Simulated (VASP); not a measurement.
GaSb: single point with PBE-based screened hybrid with 5 % exact exchange

Crystal: GaSb.

```xyz
2
Lattice="0.0000 3.0590 3.0590 3.0590 0.0000 3.0590 3.0590 3.0590 0.0000" Properties=species:S:1:pos:R:3 pbc="T T T"
Ga    0.0000    0.0000    0.0000
Sb    4.5885    4.5885    4.5885
```

| Quantity | Value |
| --- | --- |
| Program | VASP 6.6.1 |
| Task | single point |
| Functional | PBE-based screened hybrid with 5 % exact exchange |
| Potentials or basis | VASP PAW PBE potentials, release 64 (Ga_d, Sb) |
| Cutoff | 400 eV |
| k mesh | 4 × 4 × 4 |
| Occupations | gaussian, width 0.01 eV |
| Spin | no spin polarisation |
| Dipole correction | no |
| Grid for exact exchange (PRECFOCK) | Normal |
| Share of exact exchange | 0.05 |
| Further INCAR settings | ALGO = Normal; EDIFF = 1e-06; NBANDS = 16 |
| Screening parameter | 0.20787 1/Å |

- Pressure: 2.1 GPa
- Band gap on the k mesh: 0.19 eV

Levels at points of the mesh, in eV from the valence-band top:
```tsv
k point	band 5	band 6	band 7	band 8	band 9	band 10	band 11	band 12	band 13	band 14
(0.00, 0.00, 0.00)	-15.55	-11.70	0.00	0.00	0.00	0.19	2.89	2.89	2.89	5.98
(0.50, 0.00, 0.00)	-15.55	-10.04	-6.49	-1.18	-1.18	0.52	3.87	3.87	6.63	9.58
(0.50, 0.50, 0.00)	-15.54	-9.18	-6.95	-2.63	-2.63	1.01	1.35	8.91	8.91	10.31
```

Wall time 4.1 min on 1 thread of Intel(R) Xeon(R) Platinum 8259CL CPU @ 2.50GHz (Skylake/Cascade Lake), on a shared host, peak memory 0.28 GiB.

Caveat: the k points lie up to 0.44 Å⁻¹ apart; the PAW data sets were made with another functional, which shifts forces and pressure a little; spin-orbit coupling is left out, which moves the levels of the heavy elements. A k mesh can miss the band edges.
